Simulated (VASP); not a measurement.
The system is Sr2Ge2As.

```
CELL_PARAMETERS angstrom
4.71217 0.00000 0.00000
-2.35609 4.08086 0.00000
0.00000 0.00000 6.25398
ATOMIC_POSITIONS crystal
Sr 0.33333 0.66667 0.81442
Sr 0.66667 0.33333 0.18558
Ge 0.00000 0.00000 0.17155
Ge 0.00000 0.00000 0.82845
As 0.00000 0.00000 0.50000
```

The cell was generated, and may not be a known phase.

| Quantity | Value |
| --- | --- |
| Program | VASP 6.6.1 |
| Task | relaxation of cell and atoms |
| Functional | PBE |
| Potentials or basis | VASP PAW PBE potentials, release 64 (Sr_sv, Ge_d, As) |
| Cutoff | 600 eV |
| k mesh | 6 × 6 × 4 |
| Occupations | gaussian, width 0.1 eV |
| Spin | no spin polarisation |

At the start: pressure 31.5 GPa; volume 24.05 Å³/atom.

Problem. Where does the relaxation end?

Solution. Over 24 steps the energy falls by 1111.0 meV/atom and the volume is 34.73 Å³/atom (+44.4 %); space group P-3m1 (No. 164, to 0.1 Å) before and after.

The path:
| step | energy change (eV) | largest force (eV/Å) | pressure (GPa) | volume (Å³) |
| --- | --- | --- | --- | --- |
| 1 | 0.0000 | 3.5260 | 31.49 | 120.26 |
| 2 | -3.6745 | 0.7655 | -3.49 | 219.75 |
| 3 | -4.4423 | 1.0925 | 2.40 | 170.59 |
| 4 | -4.4717 | 1.0633 | 0.99 | 178.20 |
| 5 | -4.4719 | 1.0709 | 1.22 | 176.64 |
| 6 | -4.7042 | 0.8597 | -0.11 | 185.09 |
| 7 | -4.7388 | 0.7431 | -0.71 | 190.01 |
| 8 | -4.8302 | 0.6981 | -0.55 | 187.80 |
| 9 | -4.9892 | 0.7161 | -0.01 | 181.27 |
| 10 | -5.0014 | 0.9444 | 0.28 | 178.90 |
| 11 | -5.0768 | 0.9443 | 0.32 | 178.15 |
| 12 | -5.2183 | 0.8465 | 0.65 | 175.90 |
| 13 | -5.2304 | 0.7543 | 0.92 | 174.82 |
| 14 | -5.2795 | 0.7483 | 0.79 | 175.15 |
| 15 | -5.3940 | 0.5231 | 0.40 | 176.12 |
| 16 | -5.3174 | 0.8018 | 0.12 | 177.91 |
| 17 | -5.4189 | 0.3984 | 0.22 | 176.74 |
| 18 | -5.4713 | 0.3429 | -0.09 | 177.04 |
| 19 | -5.5107 | 0.7006 | -0.69 | 177.63 |
| 20 | -5.5114 | 0.6599 | -0.62 | 177.57 |
| 21 | -5.5337 | 0.4888 | -0.40 | 176.13 |
| 22 | -5.5542 | 0.0305 | 0.21 | 173.01 |
| 23 | -5.5542 | 0.0390 | 0.18 | 173.10 |
| 24 | -5.5549 | 0.0265 | 0.09 | 173.64 |

Final structure:
```yaml
crystal:
  lattice:
    - [5.02523, 0.00000, 0.00000]
    - [-2.51262, 4.35198, 0.00000]
    - [0.00000, 0.00000, 7.93954]
  atoms:
    - { symbol: Sr, position: [0.33333, 0.66667, 0.69925] }
    - { symbol: Sr, position: [0.66667, 0.33333, 0.30075] }
    - { symbol: Ge, position: [0.00000, 0.00000, 0.14521] }
    - { symbol: Ge, position: [0.00000, 0.00000, 0.85479] }
    - { symbol: As, position: [0.00000, 0.00000, 0.50000] }
```

Caveat: the volume moved by over 15 % at a fixed basis, so the end points are rough; an odd number of electrons without spin polarisation forces a metal; a magnetic or distorted state may lie lower.

Timing: the PBE cell relaxation behind this (5 atoms in its input) took 43 min (wall time) on one MPI rank of Intel Xeon 6975P-C (Granite Rapids). The command was `mpirun -np 1 vasp_std > vasp.out`. The host was shared with other jobs.
